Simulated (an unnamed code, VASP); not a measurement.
# One calculation of Al, two programs

INCAR

```
SYSTEM = Al
ALGO = Fast
EDIFF = 1E-7
ENCUT = 520
GGA = PS
ISIF = 2
ISMEAR = 0
IVDW = 12
LASPH = .TRUE.
LCHARG = .TRUE.
LELF = .TRUE.
LREAL = .FALSE.
LVHAR = .TRUE.
LWAVE = .FALSE.
NBANDS = 22
NELM = 60
PREC = Accurate
SIGMA = 0.15
```

Contents of KPOINTS:

```
k-points
0
G
  14 14 14
  0 0 0
```

POSCAR

```
Al
1.0
   -3.9625552280      3.9625552280      0.0000000000
   -3.9625552280      0.0000000000      3.9625552280
    0.0000000000      3.9625552280      3.9625552280
Al
8
Direct
   -0.0084162865      0.0084162865     -0.0084162865
    0.5000000000      0.0000000000      0.0000000000
    0.0000000000      0.5000000000      0.0000000000
    0.0000000000      0.0000000000      0.5000000000
    0.5000000000      0.5000000000      0.0000000000
    0.5000000000      0.0000000000      0.5000000000
    0.0000000000      0.5000000000      0.5000000000
    0.5000000000      0.5000000000      0.5000000000
```

Input for the unnamed code:

```yaml
crystal:
  lattice:
    - [-3.962555228, 3.962555228, 0.0]
    - [-3.962555228, 0.0, 3.962555228]
    - [0.0, 3.962555228, 3.962555228]
  atoms:
    - { symbol: Al, position: [-0.0084162865, 0.0084162865, -0.0084162865] }
    - { symbol: Al, position: [0.5, 0.0, 0.0] }
    - { symbol: Al, position: [0.0, 0.5, 0.0] }
    - { symbol: Al, position: [0.0, 0.0, 0.5] }
    - { symbol: Al, position: [0.5, 0.5, 0.0] }
    - { symbol: Al, position: [0.5, 0.0, 0.5] }
    - { symbol: Al, position: [0.0, 0.5, 0.5] }
    - { symbol: Al, position: [0.5, 0.5, 0.5] }
basis:
  ecutwfc: 420
kpoints:
  mp_grid: { grid: [14, 14, 14] }
hamiltonian:
  xc: pbesol
  dispersion: d3bj
scf:
  occupations: { method: gaussian, width: 0.15 }
output:
  forces: true
  stress: true
  eigenvalues: true
  write_density: true
  write_potential: true
  elf: true
  volumetric_format: npy
```

Alike in both runs: task single point; functional PBEsol; dispersion D3(BJ); k mesh 14 × 14 × 14; occupations gaussian, width 0.15 eV; no spin polarisation.

|  | VASP | unnamed code |
| --- | --- | --- |
| version | VASP 6.6.1 | unnamed code |
| potentials or method | VASP PAW PBE potentials, release 64 (Al) | scalar-relativistic, plane waves, PAW |
| plane-wave cutoff (eV) | 520 | 420 |
| valence electrons in the cell | 24 | 24 |

VASP gave:

| Property | Result |
| --- | --- |
| gap on the k mesh at the Fermi level (eV) | none |
| pressure (GPa) | 0.1 |
| rms of the force components (eV/Å) | 0.098 |

Problem. What did the unnamed code give for the same quantities?

Solution. gap on the k mesh at the Fermi level (eV): none; pressure (GPa): 0.0; rms of the force components (eV/Å): 0.097.

VASP's potentials were made for PBE, not for PBEsol. Atom by atom the forces differ by 0.001 eV/Å (rms over components). A gap of «none» marks a metal or a gap that the smearing closes.

Cost of the runs:

|  | unnamed code | VASP |
| --- | --- | --- |
| wall time | 24 s | not given |
| run on | 1 thread | 1 core |
| processor | Intel Xeon 6975P-C (Granite Rapids) | Intel Xeon 8259CL |
| launch command | `dft run input.yaml --threads 1 --pin off --max-ram 2560MiB --backend cpu --events-out ev --progress --plain --runs-dir out` | `mpirun -np 1 vasp_std > vasp.out` |

Each time is that of a single run on a host shared with other jobs, which can slow it. A time includes anything else that the run computed. The unnamed code was a development build.
